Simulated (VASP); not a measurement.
Input of a VASP 6.6.1 run:

Contents of POSCAR:

```
CdTe
1.0
    0.0000000000      3.1487569115      3.1487569115
    3.1487569115      0.0000000000      3.1487569115
    3.1487569115      3.1487569115      0.0000000000
Cd Te
1 1
Direct
    0.0000000000      0.0000000000      0.0000000000
    0.2500000000      0.2500000000      0.2500000000
```

Contents of INCAR.step1:

```
SYSTEM = CdTe
PREC = Accurate
ENCUT = 520
ISMEAR = -1
SIGMA = 0.02
LREAL = .FALSE.
LASPH = .TRUE.
NELM = 150
MAGMOM = 0 0 0 0 0 0
LSORBIT = .TRUE.
GGA_COMPAT = .FALSE.
NBANDS = 30
GGA = PE
ALGO = Normal
EDIFF = 1E-4
LWAVE = .TRUE.
LCHARG = .FALSE.
```

Contents of INCAR.step2:

```
SYSTEM = CdTe
PREC = Accurate
ENCUT = 520
EDIFF = 1E-7
ISMEAR = -1
SIGMA = 0.02
LREAL = .FALSE.
LASPH = .TRUE.
NELM = 150
ALGO = Normal
ISIF = 2
LWAVE = .FALSE.
LCHARG = .FALSE.
MAGMOM = 0 0 0 0 0 0
LORBIT = 11
LSORBIT = .TRUE.
GGA_COMPAT = .FALSE.
LORBMOM = .TRUE.
METAGGA = R2SCAN
LMIXTAU = .TRUE.
NBANDS = 30
ISTART = 1
```

The input KPOINTS:

```
Automatic mesh
0
G
  6 6 6
  0 0 0
```

Potentials or basis: VASP PAW PBE potentials, release 64 (Cd, Te).

Run with:

```bash
$ cat potpaw_PBE.64/Cd/POTCAR potpaw_PBE.64/Te/POTCAR > POTCAR
$ cp INCAR.step1 INCAR
$ mpirun -np 1 vasp_ncl > vasp.out
$ cp INCAR.step2 INCAR
$ mpirun -np 1 vasp_ncl > vasp.out
```

Predict the pressure.

6.7 GPa.

Estimate the net moment.

0.00 μB per cell.

Moments on the atoms (μB; x, y, z):
```
Cd  0.00 0.00 0.00
Te  0.00 0.00 0.00
```

Caveat: the cell differs from its parent crystal (strain -4.0%); the cell stands under pressure; the PAW data sets were made with another functional, which shifts forces and pressure a little.

The r2SCAN single point with spin-orbit coupling behind this (2 atoms in its input) took 8.1 min of wall time on one MPI rank of Intel Xeon Platinum 8375C (Ice Lake). The host was shared with other jobs.
